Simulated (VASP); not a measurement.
# NaF (Pm-3m) in VASP: single point with r2SCAN

Aim: the single point of NaF with r2SCAN.

Program: VASP 6.6.1. These are calculated values, not measurements. Logs are shortened: lines on timing, memory, paths and dates and some standing lists are left out, and cuts for length are marked.

## Step 1: The cell of the first run

The structure is cubic, space group Pm-3m (No. 221). The conventional cell has a = 2.793 Å, b = 2.793 Å, c = 2.793 Å, α = 90.00°, β = 90.00°, γ = 90.00°. Na (site symmetry m-3m) has 8 F at 2.42 Å and 6 Na at 2.79 Å within 3.2 Å. F (site symmetry m-3m) has 8 Na at 2.42 Å and 6 F at 2.79 Å within 3.2 Å.

## Step 2: Single point, r2SCAN

POSCAR reads:

```
NaF
1.0
    2.7933665414      0.0000000000      0.0000000000
    0.0000000000      2.7933665414      0.0000000000
    0.0000000000      0.0000000000      2.7933665414
Na F
1 1
Direct
    0.0000000000      0.0000000000      0.0000000000
    0.5000000000      0.5000000000      0.5000000000
```

INCAR.step1 reads:

```
SYSTEM = NaF
  PREC = Accurate
  ENCUT = 1250
  ISMEAR = 0
  SIGMA = 0.02
  LREAL = .False.
  LASPH = .True.
  NELM = 120
  NBANDS = 15
  GGA = PE
  ALGO = Normal
  EDIFF = 1E-5
  LWAVE = .True.
  LCHARG = .False.
  GGA_COMPAT = .False.
```

INCAR.step2 reads:

```
SYSTEM = NaF
  PREC = Accurate
  ENCUT = 1250
  EDIFF = 1E-6
  ISMEAR = 0
  SIGMA = 0.02
  LREAL = .False.
  LASPH = .True.
  NELM = 120
  ALGO = Normal
  ISIF = 2
  LWAVE = .False.
  LCHARG = .False.
  METAGGA = R2SCAN
  LMIXTAU = .True.
  NBANDS = 15
  ISTART = 1
  GGA_COMPAT = .False.
```

KPOINTS reads:

```
Automatic mesh
0
Gamma
  8 8 8
  0 0 0
```

Potentials or basis: VASP PAW PBE potentials, release 64 (Na_sv, F).

On the command line:

```sh
> cat potpaw_PBE.64/Na_sv/POTCAR potpaw_PBE.64/F/POTCAR > POTCAR
> cp INCAR.step1 INCAR
> mpirun -np 1 vasp_std > vasp.out
> cp INCAR.step2 INCAR
> mpirun -np 1 vasp_std > vasp.out
```

OUTCAR:

```text
SYSTEM = NaF
   PREC = Accurate
   ENCUT = 1250
   EDIFF = 1E-6
   ISMEAR = 0
   LREAL = .False.
   LASPH = .True.
   NELM = 120
   ISIF = 2
   METAGGA = R2SCAN
   ISTART = 1

 ion  position               nearest neighbor table
   1  0.000  0.000  0.000-
   2  0.500  0.500  0.500-

  LATTYP: Found a simple cubic cell.
 ALAT       =     2.7933665414

  Lattice vectors:

 A1 = (   2.7933665414,   0.0000000000,   0.0000000000)
 A2 = (   0.0000000000,   2.7933665414,   0.0000000000)
 A3 = (   0.0000000000,   0.0000000000,   2.7933665414)

Analysis of symmetry for initial positions (statically):
=====================================================================
 Subroutine PRICEL returns:
 Original cell was already a primitive cell.

 Routine SETGRP: Setting up the symmetry group for a
 simple cubic supercell.

 Subroutine GETGRP returns: Found 48 space group operations
 (whereof 48 operations were pure point group operations)
 out of a pool of 48 trial point group operations.

The static configuration has the point symmetry O_h .

Analysis of symmetry for dynamics (positions and initial velocities):
=====================================================================
 Subroutine PRICEL returns:
 Original cell was already a primitive cell.

 Routine SETGRP: Setting up the symmetry group for a
 simple cubic supercell.

 Subroutine GETGRP returns: Found 48 space group operations
 (whereof 48 operations were pure point group operations)
 out of a pool of 48 trial point group operations.

The dynamic configuration has the point symmetry O_h .

 Subroutine INISYM returns: Found 48 space group operations
 (whereof 48 operations are pure point group operations),
 and found     1 'primitive' translations

----------------------------------------------------------------------------------------

                                     Primitive cell

  volume of cell :      21.7964

  direct lattice vectors                    reciprocal lattice vectors
     2.793366541  0.000000000  0.000000000     0.357990971  0.000000000  0.000000000
     0.000000000  2.793366541  0.000000000     0.000000000  0.357990971  0.000000000
     0.000000000  0.000000000  2.793366541     0.000000000  0.000000000  0.357990971

  length of vectors
     2.793366541  2.793366541  2.793366541     0.357990971  0.357990971  0.357990971

  position of ions in fractional coordinates (direct lattice)
     0.000000000  0.000000000  0.000000000
     0.500000000  0.500000000  0.500000000

  ion indices of the primitive-cell ions
   primitive index   ion index
                 1           1
                 2           2

----------------------------------------------------------------------------------------

 KPOINTS: Automatic mesh

Automatic generation of k-mesh.
 Grid dimensions read from file:
 generate k-points for:    8    8    8

 Generating k-lattice:

  Cartesian coordinates                     Fractional coordinates (reciprocal lattice)
     0.044748871  0.000000000  0.000000000     0.125000000  0.000000000  0.000000000
     0.000000000  0.044748871  0.000000000     0.000000000  0.125000000  0.000000000
     0.000000000  0.000000000  0.044748871     0.000000000  0.000000000  0.125000000

  Length of vectors
     0.044748871  0.044748871  0.044748871

  Shift w.r.t. Gamma in fractional coordinates (k-lattice)
     0.000000000  0.000000000  0.000000000

 Subroutine IBZKPT returns following result:
 ===========================================

 Found     35 irreducible k-points:

 Following reciprocal coordinates:
            Coordinates               Weight
  0.000000  0.000000  0.000000      1.000000
  0.125000  0.000000  0.000000      6.000000
  0.250000  0.000000  0.000000      6.000000
  0.375000  0.000000  0.000000      6.000000
  0.500000  0.000000  0.000000      3.000000
  0.125000  0.125000  0.000000     12.000000
[... 16 lines left out ...]
  0.375000  0.375000  0.125000     24.000000
  0.500000  0.375000  0.125000     24.000000
 [... further k-points ...]
   k-points           NKPTS =     35   k-points in BZ     NKDIM =     35   number of bands    NBANDS=     15
   number of dos      NEDOS =    301   number of ions     NIONS =      2
   total plane-waves  NPLWV =  32768
   dimension x,y,z NGX =    32 NGY =   32 NGZ =   32
   dimension x,y,z NGXF=    64 NGYF=   64 NGZF=   64
   ions per type =               1   1
   NGX,Y,Z   is equivalent  to a cutoff of  19.04, 19.04, 19.04 a.u.
   NGXF,Y,Z  is equivalent  to a cutoff of  38.09, 38.09, 38.09 a.u.
 SYSTEM =  NaF
   PREC   = accura    normal or accurate (medium, high low for compatibility)
   ISTART =      1    job   : 0-new  1-cont  2-samecut
   ICHARG =      0    charge: 1-file 2-atom 10-const
   ISPIN  =      1    spin polarized calculation?
   LNONCOLLINEAR =      F non collinear calculations
   LSORBIT =      F    spin-orbit coupling
   LASPH  =      T    aspherical Exc in radial PAW
   ENCUT  = 1250.0 eV  91.87 Ry    9.59 a.u.   8.05  8.05  8.05*2*pi/ulx,y,z
   NELM   =    120;   NELMIN=  2; NELMDL=  0     # of ELM steps
   EDIFF  = 0.1E-05   stopping-criterion for ELM
   LREAL  =      F    real-space projection
   EDIFFG = 0.1E-04   stopping-criterion for IOM
   NSW    =      0    number of steps for IOM
   IBRION =     -1    ionic relax: 0-MD 1-quasi-New 2-CG
   NFREE  =      0    steps in history (QN), initial steepest desc. (CG)
   ISIF   =      2    stress and relaxation
   ISYM   =      2    0-nonsym 1-usesym 2-fastsym
   POTIM  = 0.5000    time-step for ionic-motion
   TEBEG  =    0.0;   TEEND  =   0.0 temperature during run
   PSTRESS=    0.0 pullay stress
   NELECT =      16.0000    total number of electrons
   NUPDOWN=      -1.0000    fix difference up-down
   EMIN   =  10.00;   EMAX   =-10.00  energy-range for DOS
   EFERMI =   0.00;   METHOD = LEGACY
   ISMEAR =     0;   SIGMA  =   0.02  broadening in eV -4-tet -1-fermi 0-gaus
   EFERMI_NEDOS =   21; number of points for ismear=-14 and -15
   IALGO  =     38    algorithm
   IMIX   =      4    mixing-type and parameters
     AMIX     =   0.40;   BMIX     =  1.00
     AMIX_MAG =   1.60;   BMIX_MAG =  1.00
  volume/ion in A,a.u.               =      10.90        73.54
  Fermi-wavevector in a.u.,A,eV,Ry     =   1.476795  2.790738 29.673268  2.180924
  Thomas-Fermi vector in A             =   2.591278
   LORBIT       =      0    0 simple, 1 ext, 2 COOP (PROOUT), +10 PAW based schemes
   METAGGA = R2SCAN    functional components
   LHFCALC =     F    Hartree Fock is set to
   AEXX    =    0.0000 exact exchange contribution
   IVDW    =     0    specifies the selected vdW correction
   LEPSILON=     F    determine dielectric tensor
   LRPA    =     F    only Hartree local field effects (RPA)
 non-spin polarized calculation
 Gauss-broadening in eV      SIGMA  =   0.02
  energy-cutoff  :     1250.00
  volume of cell :       21.80
 maximum number of plane-waves:      2272
   NGX = 17   NGY = 17   NGZ = 17

 number of electron      16.0000003 magnetization

 Free energy of the ion-electron system (eV)
  ---------------------------------------------------
  ext. energy  EPLUGINS =         0.00000000
  ---------------------------------------------------
  free energy    TOTEN  =       -12.28377422 eV

  energy without entropy =      -12.28377422  energy(sigma->0) =      -12.28377422

 E-fermi :  -0.4838     XC(G=0): -10.3353

 val. band max:       -0.7911613970   @ k =   0.5000   0.5000   0.0000
 cond. band min:       6.2636891774   @ k =   0.0000   0.0000   0.0000
 fundamental gap:      7.0548505744
 Fermi energy:        -0.4837788609

 k-point     1 :       0.0000    0.0000    0.0000
  band No.  band energies     occupation
      1     -51.0934      2.00000
      2     -21.8048      2.00000
      3     -21.3988      2.00000
      4     -21.3988      2.00000
      5     -21.3988      2.00000
      6      -1.1323      2.00000
      7      -1.1323      2.00000
      8      -1.1323      2.00000
      9       6.2637      0.00000
     10      16.0171      0.00000
     11      16.0171      0.00000
     12      24.7806      0.00000
     13      24.7806      0.00000
     14      24.7806      0.00000
     15      32.2489      0.00000

 k-point     2 :       0.1250    0.0000    0.0000
  band No.  band energies     occupation
      1     -51.0898      2.00000
      2     -21.9439      2.00000
      3     -21.3946      2.00000
      4     -21.3946      2.00000
      5     -21.2496      2.00000
      6      -1.5426      2.00000
      7      -1.1136      2.00000
      8      -1.1136      2.00000
      9       6.7856      0.00000
     10      15.8032      0.00000
     11      16.3193      0.00000
     12      24.7129      0.00000
     13      24.7129      0.00000
     14      25.2069      0.00000
     15      30.6661      0.00000

 k-point     3 :       0.2500    0.0000    0.0000
  band No.  band energies     occupation
      1     -51.0810      2.00000
      2     -22.1537      2.00000
      3     -21.3843      2.00000
      4     -21.3843      2.00000
      5     -21.0125      2.00000
      6      -2.4007      2.00000
      7      -1.0682      2.00000
      8      -1.0682      2.00000
      9       8.0665      0.00000
     10      14.9750      0.00000
     11      17.2228      0.00000
     12      24.5321      0.00000
     13      24.5321      0.00000
     14      26.7755      0.00000
     15      27.0764      0.00000

 k-point     4 :       0.3750    0.0000    0.0000
  band No.  band energies     occupation
      1     -51.0722      2.00000
      2     -22.3093      2.00000
      3     -21.3739      2.00000
      4     -21.3739      2.00000
      5     -20.8255      2.00000
      6      -3.1394      2.00000
      7      -1.0221      2.00000
      8      -1.0221      2.00000
      9       9.7073      0.00000
     10      13.5290      0.00000
     11      18.7048      0.00000
     12      23.7762      0.00000
     13      24.3149      0.00000
     14      24.3149      0.00000
     15      27.4092      0.00000
[... 307 lines left out ...]
 k-point    22 :       0.5000    0.2500    0.1250
  band No.  band energies     occupation
      1     -51.0537      2.00000
      2     -22.0403      2.00000
      3     -21.4961      2.00000
      4     -21.3943      2.00000
      5     -20.9442      2.00000
      6      -2.9979      2.00000
      7      -1.8725      2.00000
      8      -1.1733      2.00000
      9      12.4696      0.00000
     10      12.9497      0.00000
     11      16.9908      0.00000
     12      19.8639      0.00000
     13      22.8984      0.00000
     14      23.3297      0.00000
     15      29.5053      0.00000

 k-point    23 :       0.3750    0.3750    0.1250
  band No.  band energies     occupation
      1     -51.0489      2.00000
      2     -21.8550      2.00000
      3     -21.5893      2.00000
      4     -21.3906      2.00000
      5     -21.0457      2.00000
      6      -2.6016      2.00000
      7      -2.4576      2.00000
      8      -1.1282      2.00000
      9      12.0426      0.00000
     10      14.7721      0.00000
     11      15.6153      0.00000
     12      18.9256      0.00000
     13      22.5792      0.00000
     14      23.5706      0.00000
     15      29.9136      0.00000

 k-point    24 :       0.5000    0.3750    0.1250
  band No.  band energies     occupation
      1     -51.0455      2.00000
      2     -21.7898      2.00000
      3     -21.5859      2.00000
      4     -21.3849      2.00000
      5     -21.1180      2.00000
      6      -2.7592      2.00000
      7      -2.4367      2.00000
      8      -1.0955      2.00000
      9      12.5609      0.00000
     10      14.3298      0.00000
     11      15.9067      0.00000
     12      17.9953      0.00000
     13      23.0270      0.00000
     14      23.1668      0.00000
     15      30.2525      0.00000

 [... further k-points ...]

------------------------ aborting loop because EDIFF is reached ----------------------------------------

  FORCE on cell =-STRESS in cart. coord.  units (eV):
  Direction    XX          YY          ZZ          XY          YZ          ZX
  --------------------------------------------------------------------------------------
  -------------------------------------------------------------------------------------
  Total        0.0073788      0.0073788      0.0073788      0.0000000     -0.0000000      0.0000000
  in kB        0.5423899      0.5423899      0.5423899      0.0000000     -0.0000000      0.0000000
  external PRESSURE =       0.5423899 kB  Pullay stress =       0.0000000 kB

 VOLUME and BASIS-vectors are now :
 -----------------------------------------------------------------------------
  energy-cutoff  :     1250.00
  volume of cell :       21.80
      direct lattice vectors                 reciprocal lattice vectors
     2.793366541  0.000000000  0.000000000     0.357990971  0.000000000  0.000000000
     0.000000000  2.793366541  0.000000000     0.000000000  0.357990971  0.000000000
     0.000000000  0.000000000  2.793366541     0.000000000  0.000000000  0.357990971

 POSITION                                       TOTAL-FORCE (eV/Angst)
 -----------------------------------------------------------------------------------
      0.00000      0.00000      0.00000         0.000000      0.000000      0.000000
      1.39668      1.39668      1.39668         0.000000      0.000000      0.000000
 -----------------------------------------------------------------------------------
    total drift:                                0.000000      0.000000     -0.000000

  FREE ENERGIE OF THE ION-ELECTRON SYSTEM (eV)
  ---------------------------------------------------
  free  energy   TOTEN  =       -12.2837742175 eV

  energy  without entropy=      -12.2837742175  energy(sigma->0) =      -12.28377422
```

Run time: 39 s. Hardware: 1 thread of Intel Xeon Platinum 8488C (Sapphire Rapids), shared host; peak memory 0.19 GiB.

What came out:

```
Free energy            : -12.2838 eV
Pressure               : 0.1 GPa
Band gap on the k mesh : 7.05 eV (least direct gap 7.40 eV)
```

Caveat: the PAW data sets were made with another functional, which shifts forces and pressure a little. A k mesh can miss the band edges.
